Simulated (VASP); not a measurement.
# CsZn3Pb (Pm-3m) in VASP: single point with PBE

Aim: the single point of CsZn3Pb with PBE.

Program: VASP 6.6.1. These are calculated values, not measurements. Logs are shortened: lines on timing, memory, paths and dates and some standing lists are left out, and cuts for length are marked.

## (1) The cell of the first run

Symmetry: Pm-3m, No. 221, cubic system. The conventional cell has a = 5.297 Å, b = 5.297 Å, c = 5.297 Å, α = 90.00°, β = 90.00°, γ = 90.00°. Zn (site symmetry 4/mmm) has 2 Pb at 2.65 Å within 3.5 Å. Within 3.5 Å of Pb (site symmetry m-3m) lie 6 Zn at 2.65 Å. Cs (site symmetry m-3m) has 12 Zn at 3.75 Å and 8 Pb at 4.59 Å within 4.9 Å.

## (2) Single point, PBE

Contents of INCAR:

```
ALGO     = Normal         # electronic algorithm
EDIFF    = 1E-6           # SCF threshold, eV
ENCUT    = 500            # plane-wave cutoff, eV
GGA      = PE             # functional
GGA_COMPAT= F            
ISIF     = 2              # what is computed and relaxed
ISMEAR   = -1             # smearing method
LASPH    = T              # aspherical terms in the spheres
LCHARG   = T              # write CHGCAR
LELF     = T              # ELF
LREAL    = F              # projectors in reciprocal space
LVHAR    = T            
LWAVE    = F              # write WAVECAR
NBANDS   = 38             # bands
NELM     = 120            # most SCF steps
PREC     = Accurate       # precision mode
SIGMA    = 0.1            # smearing width, eV
```

Contents of KPOINTS:

```
k-points
0
Gamma
  7 7 7
```

Contents of POSCAR:

```
CsZn3Pb
1.0
    5.2970190000      0.0000000000      0.0000000000
    0.0000000000      5.2970190000      0.0000000000
    0.0000000000      0.0000000000      5.2970190000
Zn Pb Cs
3 1 1
Direct
    0.0000000000      0.5000000000      0.5000000000
    0.5000000000      0.0000000000      0.5000000000
    0.5000000000      0.5000000000      0.0000000000
    0.5000000000      0.5000000000      0.5000000000
    0.0000000000      0.0000000000      0.0000000000
```

Potentials or basis: VASP PAW PBE potentials, release 64 (Zn, Pb_d, Cs_sv).

Run with:

```sh
$ cat potpaw_PBE.64/Zn/POTCAR potpaw_PBE.64/Pb_d/POTCAR potpaw_PBE.64/Cs_sv/POTCAR > POTCAR
$ mpirun -np 1 vasp_std > vasp.out
```

OUTCAR:

```text
EDIFF = 1E-6
   ENCUT = 500
   GGA = PE
   ISIF = 2
   ISMEAR = -1
   LASPH = T
   LREAL = F
   NELM = 120
   PREC = Accurate

 ion  position               nearest neighbor table
   1  0.000  0.500  0.500-   4 2.65   4 2.65
   2  0.500  0.000  0.500-   4 2.65   4 2.65
   3  0.500  0.500  0.000-   4 2.65   4 2.65
   4  0.500  0.500  0.500-   1 2.65   2 2.65   3 2.65   3 2.65   2 2.65   1 2.65
   5  0.000  0.000  0.000-

  LATTYP: Found a simple cubic cell.
 ALAT       =     5.2970190000

  Lattice vectors:

 A1 = (   5.2970190000,   0.0000000000,   0.0000000000)
 A2 = (   0.0000000000,   5.2970190000,   0.0000000000)
 A3 = (   0.0000000000,   0.0000000000,   5.2970190000)

Analysis of symmetry for initial positions (statically):
=====================================================================
 Subroutine PRICEL returns:
 Original cell was already a primitive cell.

 Routine SETGRP: Setting up the symmetry group for a
 simple cubic supercell.

 Subroutine GETGRP returns: Found 48 space group operations
 (whereof 48 operations were pure point group operations)
 out of a pool of 48 trial point group operations.

The static configuration has the point symmetry O_h .

Analysis of symmetry for dynamics (positions and initial velocities):
=====================================================================
 Subroutine PRICEL returns:
 Original cell was already a primitive cell.

 Routine SETGRP: Setting up the symmetry group for a
 simple cubic supercell.

 Subroutine GETGRP returns: Found 48 space group operations
 (whereof 48 operations were pure point group operations)
 out of a pool of 48 trial point group operations.

The dynamic configuration has the point symmetry O_h .

 Subroutine INISYM returns: Found 48 space group operations
 (whereof 48 operations are pure point group operations),
 and found     1 'primitive' translations

----------------------------------------------------------------------------------------

                                     Primitive cell

  volume of cell :     148.6259

  direct lattice vectors                    reciprocal lattice vectors
     5.297019000  0.000000000  0.000000000     0.188785428  0.000000000  0.000000000
     0.000000000  5.297019000  0.000000000     0.000000000  0.188785428  0.000000000
     0.000000000  0.000000000  5.297019000     0.000000000  0.000000000  0.188785428

  length of vectors
     5.297019000  5.297019000  5.297019000     0.188785428  0.188785428  0.188785428

  position of ions in fractional coordinates (direct lattice)
     0.000000000  0.500000000  0.500000000
     0.500000000  0.000000000  0.500000000
     0.500000000  0.500000000  0.000000000
     0.500000000  0.500000000  0.500000000
     0.000000000  0.000000000  0.000000000

  ion indices of the primitive-cell ions
   primitive index   ion index
                 1           1
                 2           2
                 3           3
                 4           4
                 5           5

----------------------------------------------------------------------------------------

 KPOINTS: k-points

Automatic generation of k-mesh.
 Grid dimensions read from file:
 generate k-points for:    7    7    7

 Generating k-lattice:

  Cartesian coordinates                     Fractional coordinates (reciprocal lattice)
     0.026969347  0.000000000  0.000000000     0.142857143  0.000000000  0.000000000
     0.000000000  0.026969347  0.000000000     0.000000000  0.142857143  0.000000000
     0.000000000  0.000000000  0.026969347     0.000000000  0.000000000  0.142857143

  Length of vectors
     0.026969347  0.026969347  0.026969347

  Shift w.r.t. Gamma in fractional coordinates (k-lattice)
     0.000000000  0.000000000  0.000000000

 Subroutine IBZKPT returns following result:
 ===========================================

 Found     20 irreducible k-points:

 Following reciprocal coordinates:
            Coordinates               Weight
  0.000000  0.000000  0.000000      1.000000
  0.142857  0.000000  0.000000      6.000000
  0.285714  0.000000  0.000000      6.000000
  0.428571  0.000000  0.000000      6.000000
  0.142857  0.142857  0.000000     12.000000
  0.285714  0.142857  0.000000     24.000000
[... 12 lines left out ...]
  0.428571  0.428571  0.285714     24.000000
  0.428571  0.428571  0.428571      8.000000
   k-points           NKPTS =     20   k-points in BZ     NKDIM =     20   number of bands    NBANDS=     38
   number of dos      NEDOS =    301   number of ions     NIONS =      5
   total plane-waves  NPLWV =  64000
   dimension x,y,z NGX =    40 NGY =   40 NGZ =   40
   dimension x,y,z NGXF=    80 NGYF=   80 NGZF=   80
   ions per type =               3   1   1
   NGX,Y,Z   is equivalent  to a cutoff of  12.55, 12.55, 12.55 a.u.
   NGXF,Y,Z  is equivalent  to a cutoff of  25.11, 25.11, 25.11 a.u.
 SYSTEM =  unknown system
   PREC   = accura    normal or accurate (medium, high low for compatibility)
   ISTART =      0    job   : 0-new  1-cont  2-samecut
   ICHARG =      2    charge: 1-file 2-atom 10-const
   ISPIN  =      1    spin polarized calculation?
   LNONCOLLINEAR =      F non collinear calculations
   LSORBIT =      F    spin-orbit coupling
   LASPH  =      T    aspherical Exc in radial PAW
   ENCUT  =  500.0 eV  36.75 Ry    6.06 a.u.   9.66  9.66  9.66*2*pi/ulx,y,z
   NELM   =    120;   NELMIN=  2; NELMDL= -5     # of ELM steps
   EDIFF  = 0.1E-05   stopping-criterion for ELM
   LREAL  =      F    real-space projection
   EDIFFG = 0.1E-04   stopping-criterion for IOM
   NSW    =      0    number of steps for IOM
   IBRION =     -1    ionic relax: 0-MD 1-quasi-New 2-CG
   NFREE  =      0    steps in history (QN), initial steepest desc. (CG)
   ISIF   =      2    stress and relaxation
   ISYM   =      2    0-nonsym 1-usesym 2-fastsym
   POTIM  = 0.5000    time-step for ionic-motion
   TEBEG  =    0.0;   TEEND  =   0.0 temperature during run
   PSTRESS=    0.0 pullay stress
   NELECT =      59.0000    total number of electrons
   NUPDOWN=      -1.0000    fix difference up-down
   EMIN   =  10.00;   EMAX   =-10.00  energy-range for DOS
   EFERMI =   0.00;   METHOD = LEGACY
   ISMEAR =    -1;   SIGMA  =   0.10  broadening in eV -4-tet -1-fermi 0-gaus
   EFERMI_NEDOS =   21; number of points for ismear=-14 and -15
   IALGO  =     38    algorithm
   IMIX   =      4    mixing-type and parameters
     AMIX     =   0.40;   BMIX     =  1.00
     AMIX_MAG =   1.60;   BMIX_MAG =  1.00
  volume/ion in A,a.u.               =      29.73       200.60
  Fermi-wavevector in a.u.,A,eV,Ry     =   1.203171  2.273663 19.696067  1.447620
  Thomas-Fermi vector in A             =   2.338932
   LORBIT       =      0    0 simple, 1 ext, 2 COOP (PROOUT), +10 PAW based schemes
   GGA     = PE    functional components
   LHFCALC =     F    Hartree Fock is set to
   AEXX    =    0.0000 exact exchange contribution
   IVDW    =     0    specifies the selected vdW correction
   LEPSILON=     F    determine dielectric tensor
   LRPA    =     F    only Hartree local field effects (RPA)
 non-spin polarized calculation
  energy-cutoff  :      500.00
  volume of cell :      148.63
 maximum number of plane-waves:      3799
 NGX is ok and might be reduce to    40

 number of electron      59.0000093 magnetization

 Free energy of the ion-electron system (eV)
  ---------------------------------------------------
  ext. energy  EPLUGINS =         0.00000000
  ---------------------------------------------------
  free energy    TOTEN  =        -5.71945891 eV

  energy without entropy =       -5.59820941  energy(sigma->0) =       -5.65883416

 E-fermi :   2.8982     XC(G=0):  -9.0148

 val. band max:        2.8527115524   @ k =   0.4286   0.2857   0.1429
 cond. band min:       2.9774844980   @ k =   0.4286   0.4286   0.4286
 fundamental gap:      0.1247729456
 Fermi energy:         2.8982463782

 k-point     1 :       0.0000    0.0000    0.0000
  band No.  band energies     occupation
      1     -19.6259      2.00000
      2     -14.2947      2.00000
      3     -14.2947      2.00000
      4     -14.1184      2.00000
      5     -14.1184      2.00000
      6     -14.1184      2.00000
[... 30 lines left out ...]
     37       6.9652      0.00000
     38       6.9652      0.00000

 k-point     2 :       0.1429    0.0000    0.0000
  band No.  band energies     occupation
      1     -19.6250      2.00000
      2     -14.2947      2.00000
      3     -14.2876      2.00000
      4     -14.1184      2.00000
      5     -14.1179      2.00000
      6     -14.1179      2.00000
[... 30 lines left out ...]
     37       6.8985      0.00000
     38       7.0162      0.00000

 k-point     3 :       0.2857    0.0000    0.0000
  band No.  band energies     occupation
      1     -19.6230      2.00000
      2     -14.2946      2.00000
      3     -14.2714      2.00000
      4     -14.1183      2.00000
      5     -14.1168      2.00000
      6     -14.1168      2.00000
[... 30 lines left out ...]
     37       6.2917      0.00000
     38       7.1466      0.00000

 k-point     4 :       0.4286    0.0000    0.0000
  band No.  band energies     occupation
      1     -19.6213      2.00000
      2     -14.2945      2.00000
      3     -14.2584      2.00000
      4     -14.1182      2.00000
      5     -14.1159      2.00000
      6     -14.1159      2.00000
[... 30 lines left out ...]
     37       6.3508      0.00000
     38       7.2737      0.00000
[... 539 lines left out ...]
      4     -14.1149      2.00000
      5     -14.1142      2.00000
      6     -14.1139      2.00000
[... 30 lines left out ...]
     37       7.2550      0.00000
     38       8.2350      0.00000

 k-point    19 :       0.4286    0.4286    0.2857
  band No.  band energies     occupation
      1     -19.6147      2.00000
      2     -14.2525      2.00000
      3     -14.2392      2.00000
      4     -14.1141      2.00000
      5     -14.1141      2.00000
      6     -14.1131      2.00000
[... 30 lines left out ...]
     37       7.9409      0.00000
     38       8.0186      0.00000

 k-point    20 :       0.4286    0.4286    0.4286
  band No.  band energies     occupation
      1     -19.6134      2.00000
      2     -14.2391      2.00000
      3     -14.2391      2.00000
      4     -14.1133      2.00000
      5     -14.1133      2.00000
      6     -14.1132      2.00000
[... 30 lines left out ...]
     37       7.9114      0.00000
     38       8.4905      0.00000

------------------------ aborting loop because EDIFF is reached ----------------------------------------

  FORCE on cell =-STRESS in cart. coord.  units (eV):
  Direction    XX          YY          ZZ          XY          YZ          ZX
  --------------------------------------------------------------------------------------
  -------------------------------------------------------------------------------------
  Total        5.8611417      5.8611417      5.8611417     -0.0000000     -0.0000000      0.0000000
  in kB       63.1827042     63.1827042     63.1827042     -0.0000000     -0.0000000      0.0000000
  external PRESSURE =      63.1827042 kB  Pullay stress =       0.0000000 kB

 VOLUME and BASIS-vectors are now :
 -----------------------------------------------------------------------------
  energy-cutoff  :      500.00
  volume of cell :      148.63
      direct lattice vectors                 reciprocal lattice vectors
     5.297019000  0.000000000  0.000000000     0.188785428  0.000000000  0.000000000
     0.000000000  5.297019000  0.000000000     0.000000000  0.188785428  0.000000000
     0.000000000  0.000000000  5.297019000     0.000000000  0.000000000  0.188785428

 POSITION                                       TOTAL-FORCE (eV/Angst)
 -----------------------------------------------------------------------------------
      0.00000      2.64851      2.64851         0.000000      0.000000      0.000000
      2.64851      0.00000      2.64851         0.000000      0.000000      0.000000
      2.64851      2.64851      0.00000         0.000000      0.000000      0.000000
      2.64851      2.64851      2.64851         0.000000      0.000000      0.000000
      0.00000      0.00000      0.00000         0.000000      0.000000      0.000000
 -----------------------------------------------------------------------------------
    total drift:                               -0.000000      0.000000     -0.000000

  FREE ENERGIE OF THE ION-ELECTRON SYSTEM (eV)
  ---------------------------------------------------
  free  energy   TOTEN  =        -5.7194589118 eV

  energy  without entropy=       -5.5982094149  energy(sigma->0) =       -5.65883416
```

It took 84 s on 1 thread of AMD EPYC 7R43 (Zen 3), shared host; peak memory 0.26 GiB.

What came out:

```yaml
Free_energy: -5.7195 eV
Pressure: 6.3 GPa
Band_gap_on_the_k_mesh: zero (an odd number of electrons rules out a gap without spin polarisation)
```

Levels at points of the mesh, in eV from the Fermi level:
| k point | band 26 | band 27 | band 28 | band 29 | band 30 | band 31 | band 32 | band 33 | band 34 | band 35 |
| --- | --- | --- | --- | --- | --- | --- | --- | --- | --- | --- |
| (0.00, 0.00, 0.00) | -2.33 | -2.33 | -2.33 | -2.22 | -2.22 | -1.48 | 3.32 | 3.32 | 3.32 | 3.94 |

Caveat: the cell stands under pressure; spin-orbit coupling is left out, which moves the levels of the heavy elements.

The gap in the log of VASP goes by the Fermi energy; the results here count the filled bands.